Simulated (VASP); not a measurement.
# Si (Fd-3m) in VASP: notebook, part 2 of 2

VASP 6.6.1. The steps go on from the part before.

## (3) Relaxation of cell and atoms, r2SCAN

This run uses another cell than the first one, of 20.09 Å³/atom.

The input, POSCAR:

```
Si
1.0
    0.0000000000      2.7185000000      2.7185000000
    2.7185000000      0.0000000000      2.7185000000
    2.7185000000      2.7185000000      0.0000000000
Si
2
Direct
    0.5000000000      0.5000000000      0.5000000000
    0.7500000000      0.7500000000      0.7500000000
```

The input, INCAR.step1:

```
SYSTEM = Si
PREC = Accurate
ENCUT = 550
ISMEAR = 0
SIGMA = 0.02
LREAL = .FALSE.
LASPH = .TRUE.
NELM = 120
GGA = PE
ALGO = Normal
EDIFF = 1E-5
LWAVE = .TRUE.
LCHARG = .FALSE.
GGA_COMPAT = .FALSE.
IBRION = 2
ISIF = 3
EDIFFG = -0.005
NELMIN = 4
NSW = 100
```

The input, INCAR.step2:

```
SYSTEM = Si
PREC = Accurate
ENCUT = 550
EDIFF = 1E-7
ISMEAR = 0
SIGMA = 0.02
LREAL = .FALSE.
LASPH = .TRUE.
NELM = 120
ALGO = Normal
ISIF = 3
LWAVE = .FALSE.
LCHARG = .FALSE.
METAGGA = R2SCAN
LMIXTAU = .TRUE.
IBRION = 2
NSW = 100
EDIFFG = -0.002
ISTART = 1
GGA_COMPAT = .FALSE.
NELMIN = 4
```

The input, KPOINTS:

```
Automatic mesh
0
G
  10 10 10
  0 0 0
```

Potentials or basis: VASP PAW PBE potentials, release 64 (Si).

The run is started by

```
$ cat potpaw_PBE.64/Si/POTCAR > POTCAR
$ cp INCAR.step1 INCAR
$ mpirun -np 1 vasp_std > vasp.out
$ cp INCAR.step2 INCAR
$ mpirun -np 1 vasp_std > vasp.out
```

OUTCAR:

```text
SYSTEM = Si
   PREC = Accurate
   ENCUT = 550
   EDIFF = 1E-7
   ISMEAR = 0
   LREAL = .FALSE.
   LASPH = .TRUE.
   NELM = 120
   ISIF = 3
   METAGGA = R2SCAN
   IBRION = 2
   NSW = 100
   EDIFFG = -0.002
   ISTART = 1
   NELMIN = 4

 ion  position               nearest neighbor table
   1  0.500  0.500  0.500-   2 2.35   2 2.35   2 2.35   2 2.35
   2  0.750  0.750  0.750-   1 2.35   1 2.35   1 2.35   1 2.35

  LATTYP: Found a face centered cubic cell.
 ALAT       =     5.4370000000

  Lattice vectors:

 A1 = (   0.0000000000,   2.7185000000,   2.7185000000)
 A2 = (   2.7185000000,   0.0000000000,   2.7185000000)
 A3 = (   2.7185000000,   2.7185000000,   0.0000000000)

Analysis of symmetry for initial positions (statically):
=====================================================================
 Subroutine PRICEL returns:
 Original cell was already a primitive cell.

 Routine SETGRP: Setting up the symmetry group for a
 face centered cubic supercell.

 Subroutine GETGRP returns: Found 48 space group operations
 (whereof 24 operations were pure point group operations)
 out of a pool of 48 trial point group operations.

The static configuration has the point symmetry T_d .
 The point group associated with its full space group is O_h .

Analysis of symmetry for dynamics (positions and initial velocities):
=====================================================================
 Subroutine PRICEL returns:
 Original cell was already a primitive cell.

 Routine SETGRP: Setting up the symmetry group for a
 face centered cubic supercell.

 Subroutine GETGRP returns: Found 48 space group operations
 (whereof 24 operations were pure point group operations)
 out of a pool of 48 trial point group operations.

The dynamic configuration has the point symmetry T_d .
 The point group associated with its full space group is O_h .

 Subroutine INISYM returns: Found 48 space group operations
 (whereof 24 operations are pure point group operations),
 and found     1 'primitive' translations

----------------------------------------------------------------------------------------

                                     Primitive cell

  volume of cell :      40.1807

  direct lattice vectors                    reciprocal lattice vectors
     0.000000000  2.718500000  2.718500000    -0.183924959  0.183924959  0.183924959
     2.718500000  0.000000000  2.718500000     0.183924959 -0.183924959  0.183924959
     2.718500000  2.718500000  0.000000000     0.183924959  0.183924959 -0.183924959

  length of vectors
     3.844539569  3.844539569  3.844539569     0.318567373  0.318567373  0.318567373

  position of ions in fractional coordinates (direct lattice)
     0.500000000  0.500000000  0.500000000
     0.750000000  0.750000000  0.750000000

  ion indices of the primitive-cell ions
   primitive index   ion index
                 1           1
                 2           2

[... 53 lines left out ...]
   k-points           NKPTS =     47   k-points in BZ     NKDIM =     47   number of bands    NBANDS=      8
   number of dos      NEDOS =    301   number of ions     NIONS =      2
   total plane-waves  NPLWV =  27000
   dimension x,y,z NGX =    30 NGY =   30 NGZ =   30
   dimension x,y,z NGXF=    60 NGYF=   60 NGZF=   60
   ions per type =               2
   NGX,Y,Z   is equivalent  to a cutoff of  12.97, 12.97, 12.97 a.u.
   NGXF,Y,Z  is equivalent  to a cutoff of  25.95, 25.95, 25.95 a.u.
 SYSTEM =  Si
   PREC   = accura    normal or accurate (medium, high low for compatibility)
   ISTART =      1    job   : 0-new  1-cont  2-samecut
   ICHARG =      0    charge: 1-file 2-atom 10-const
   ISPIN  =      1    spin polarized calculation?
   LNONCOLLINEAR =      F non collinear calculations
   LSORBIT =      F    spin-orbit coupling
   LASPH  =      T    aspherical Exc in radial PAW
   ENCUT  =  550.0 eV  40.42 Ry    6.36 a.u.   7.35  7.35  7.35*2*pi/ulx,y,z
   NELM   =    120;   NELMIN=  4; NELMDL=  0     # of ELM steps
   EDIFF  = 0.1E-06   stopping-criterion for ELM
   LREAL  =      F    real-space projection
   EDIFFG = -.2E-02   stopping-criterion for IOM
   NSW    =    100    number of steps for IOM
   IBRION =      2    ionic relax: 0-MD 1-quasi-New 2-CG
   NFREE  =      1    steps in history (QN), initial steepest desc. (CG)
   ISIF   =      3    stress and relaxation
   ISYM   =      2    0-nonsym 1-usesym 2-fastsym
   POTIM  = 0.5000    time-step for ionic-motion
   TEBEG  =    0.0;   TEEND  =   0.0 temperature during run
   PSTRESS=    0.0 pullay stress
   NELECT =       8.0000    total number of electrons
   NUPDOWN=      -1.0000    fix difference up-down
   EMIN   =  10.00;   EMAX   =-10.00  energy-range for DOS
   EFERMI =   0.00;   METHOD = LEGACY
   ISMEAR =     0;   SIGMA  =   0.02  broadening in eV -4-tet -1-fermi 0-gaus
   EFERMI_NEDOS =   21; number of points for ismear=-14 and -15
   IALGO  =     38    algorithm
   IMIX   =      4    mixing-type and parameters
     AMIX     =   0.40;   BMIX     =  1.00
     AMIX_MAG =   1.60;   BMIX_MAG =  1.00
  volume/ion in A,a.u.               =      20.09       135.58
  Fermi-wavevector in a.u.,A,eV,Ry     =   0.955943  1.806471 12.433381  0.913828
  Thomas-Fermi vector in A             =   2.084827
   LORBIT       =      0    0 simple, 1 ext, 2 COOP (PROOUT), +10 PAW based schemes
   METAGGA = R2SCAN    functional components
   LHFCALC =     F    Hartree Fock is set to
   AEXX    =    0.0000 exact exchange contribution
   IVDW    =     0    specifies the selected vdW correction
   LEPSILON=     F    determine dielectric tensor
   LRPA    =     F    only Hartree local field effects (RPA)
 conjugate gradient relaxation of ions
 non-spin polarized calculation
 Gauss-broadening in eV      SIGMA  =   0.02
  energy-cutoff  :      550.00
  volume of cell :       40.18
 maximum number of plane-waves:      1243
 NGX is ok and might be reduce to    30

--------------------------------------- Ionic step        1  -------------------------------------------

 number of electron       8.0000001 magnetization

 Free energy of the ion-electron system (eV)
  ---------------------------------------------------
  ext. energy  EPLUGINS =         0.00000000
  ---------------------------------------------------
  free energy    TOTEN  =       -17.54969730 eV

  energy without entropy =      -17.54969730  energy(sigma->0) =      -17.54969730

------------------------ aborting loop because EDIFF is reached ----------------------------------------

  FORCE on cell =-STRESS in cart. coord.  units (eV):
  Direction    XX          YY          ZZ          XY          YZ          ZX
  --------------------------------------------------------------------------------------
  -------------------------------------------------------------------------------------
  Total        0.0379184      0.0379184      0.0379184     -0.0000000      0.0000000      0.0000000
  in kB        1.5119670      1.5119670      1.5119670     -0.0000000      0.0000000      0.0000000
  external PRESSURE =       1.5119670 kB  Pullay stress =       0.0000000 kB
[... 59 lines left out ...]
--------------------------------------- Ionic step        3  -------------------------------------------

 number of electron       8.0000001 magnetization

 Free energy of the ion-electron system (eV)
  ---------------------------------------------------
  ext. energy  EPLUGINS =         0.00000000
  ---------------------------------------------------
  free energy    TOTEN  =       -17.54972518 eV

  energy without entropy =      -17.54972518  energy(sigma->0) =      -17.54972518

 E-fermi :   5.8041     XC(G=0):  -9.8353

 val. band max:        5.6873319127   @ k =   0.0000   0.0000   0.0000
 cond. band min:       6.4761962262   @ k =   0.4000   0.4000   0.0000
 fundamental gap:      0.7888643136
 Fermi energy:         5.8041052101

 k-point     1 :       0.0000    0.0000    0.0000
  band No.  band energies     occupation
      1      -6.8036      2.00000
      2       5.6873      2.00000
      3       5.6873      2.00000
      4       5.6873      2.00000
      5       8.4435      0.00000
      6       8.4435      0.00000
      7       8.4435      0.00000
      8       9.6151      0.00000
[... 243 lines left out ...]
 k-point    24 :       0.4000    0.3000    0.0000
  band No.  band energies     occupation
      1      -4.5361      2.00000
      2       0.0657      2.00000
      3       2.7079      2.00000
      4       3.1289      2.00000
      5       6.9527      0.00000
      6       8.2085      0.00000
      7      13.1352      0.00000
      8      13.2224      0.00000

 [... further k-points ...]

------------------------ aborting loop because EDIFF is reached ----------------------------------------

  FORCE on cell =-STRESS in cart. coord.  units (eV):
  Direction    XX          YY          ZZ          XY          YZ          ZX
  --------------------------------------------------------------------------------------
  -------------------------------------------------------------------------------------
  Total        0.0012567      0.0012567      0.0012567      0.0000000      0.0000000     -0.0000000
  in kB        0.0500351      0.0500351      0.0500351      0.0000000      0.0000000     -0.0000000
  external PRESSURE =       0.0500351 kB  Pullay stress =       0.0000000 kB
[... 17 lines left out ...]
  FREE ENERGIE OF THE ION-ELECTRON SYSTEM (eV)
  ---------------------------------------------------
  free  energy   TOTEN  =       -17.5497251751 eV

  energy  without entropy=      -17.5497251751  energy(sigma->0) =      -17.54972518

 reached required accuracy - stopping structural energy minimisation
```

It took 3.7 min on 1 thread of Intel Xeon (Emerald Rapids), shared host; peak memory 0.17 GiB.

Results:

- Free energy: -17.5497 eV
- Relaxed volume: 20.12 Å³/atom
- Relaxed cell: a = 3.846 Å, b = 3.846 Å, c = 3.846 Å, α = 60.00°, β = 60.00°, γ = 60.00°
- Space group after relaxing (to 0.1 Å): Fd-3m (No. 227)
- Energy gained by relaxing: 0.0 meV/atom
- Ionic steps: 3
- Pressure after relaxing: 0.0 GPa
- Band gap on the k mesh: 0.79 eV (least direct gap 2.76 eV)

Final structure:
```
CELL_PARAMETERS angstrom
0.00000 2.71985 2.71985
2.71985 0.00000 2.71985
2.71985 2.71985 0.00000
ATOMIC_POSITIONS crystal
Si 0.50000 0.50000 0.50000
Si 0.75000 0.75000 0.75000
```

Levels at points of the mesh, in eV from the valence-band top:
```
           k point  band 1  band 2  band 3  band 4  band 5  band 6  band 7  band 8
(0.00, 0.00, 0.00)  -12.49    0.00    0.00    0.00    2.76    2.76    2.76    3.93
(0.50, 0.00, 0.00)  -10.05   -7.24   -1.27   -1.27    1.87    3.59    3.59    8.33
(0.50, 0.50, 0.00)   -8.14   -8.14   -3.00   -3.00    0.93    0.93   10.84   10.84
```

Caveat: the PAW data sets were made with another functional, which shifts forces and pressure a little. A k mesh can miss the band edges.
